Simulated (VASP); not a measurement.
The system is BaTiO3 (a cell with a defect).

```xyz
40
Lattice="7.9404 0.0000 0.0000 0.0000 7.9404 0.0000 0.0000 0.0000 7.9404" Properties=species:S:1:pos:R:3 pbc="T T T"
Ti    0.6788    0.6746    7.7760
Ti    2.1733    2.1528    5.9286
Ti    2.0137    6.0405    2.0495
Ti    2.0319    5.9768    6.0772
Ti    5.9679    2.0126    2.0285
Ti    6.0024    2.0486    6.0919
Ti    6.0499    6.0796    1.9953
Ti    6.0009    6.0211    6.0791
Ba    7.8011    7.8219    4.1147
Ba    7.9112    4.0778    0.0309
Ba    7.8525    4.1371    4.0235
Ba    4.0552    7.9362    0.0388
Ba    4.0947    7.9175    4.0420
Ba    4.0077    4.0144    0.1041
Ba    4.0884    4.0965    3.9531
Ba    1.8201    1.9978    2.3183
O     2.0031    2.0064    7.8019
O     1.8463    1.3051    4.4524
O     2.0176    5.6141    7.8224
O     1.9808    6.2594    3.9244
O     5.6618    2.0352    7.8318
O     6.2548    2.0035    3.8989
O     5.9018    5.9178    0.0090
O     5.9009    5.9057    3.9814
O     7.6584    1.5784    1.1451
O     7.9014    1.8406    6.2816
O     7.8528    5.9563    2.0635
O     7.8720    5.8856    5.9512
O     4.1732    1.9190    2.0504
O     4.0008    2.0102    5.7982
O     3.9068    6.0573    1.9681
O     3.9294    5.9427    5.9519
O     1.6137    7.7193    1.1825
O     1.8055    7.8104    6.4159
O     1.8909    4.2660    2.0631
O     1.9629    3.9526    5.6570
O     5.9048    7.8820    2.0699
O     5.9017    7.8934    5.9684
O     6.0372    3.9120    1.9569
O     5.9555    3.9392    5.9537
```

Base run:

| Quantity | Value |
| --- | --- |
| Program | VASP 6.6.1 |
| Functional | r2SCAN |
| Potentials or basis | VASP PAW PBE potentials, release 64 (Ti_sv, Ba_sv, O) |
| Cutoff | 520 eV |
| k mesh | 1 × 1 × 1, shifted |
| Occupations | fermi-dirac, width 0.05 eV |
| Spin | no spin polarisation |

Its results: band gap on the k mesh 2.96 eV; pressure 18.2 GPa; largest force 0.658 eV/Å.

Q: The run is repeated on the same cell with these changes: functional from r2SCAN to PBEsol. What comes out?

A: Band gap on the k mesh 2.59 eV; pressure 14.0 GPa; largest force 0.510 eV/Å.

Caveats: the PAW data sets were made with another functional, which shifts forces and pressure a little; spin-orbit coupling is left out, which moves the levels of the heavy elements.

A k mesh can miss the band edges.

Wall times with 40 atoms in the input: PBEsol single point, 21 min; r2SCAN single point, 56 min. They ran on one MPI rank of Intel Xeon Platinum 8259CL (Skylake/Cascade Lake). Launch command: `mpirun -np 1 vasp_std > vasp.out`. Each time covers all that its run computed. The hosts were shared with other jobs, which can slow a run.
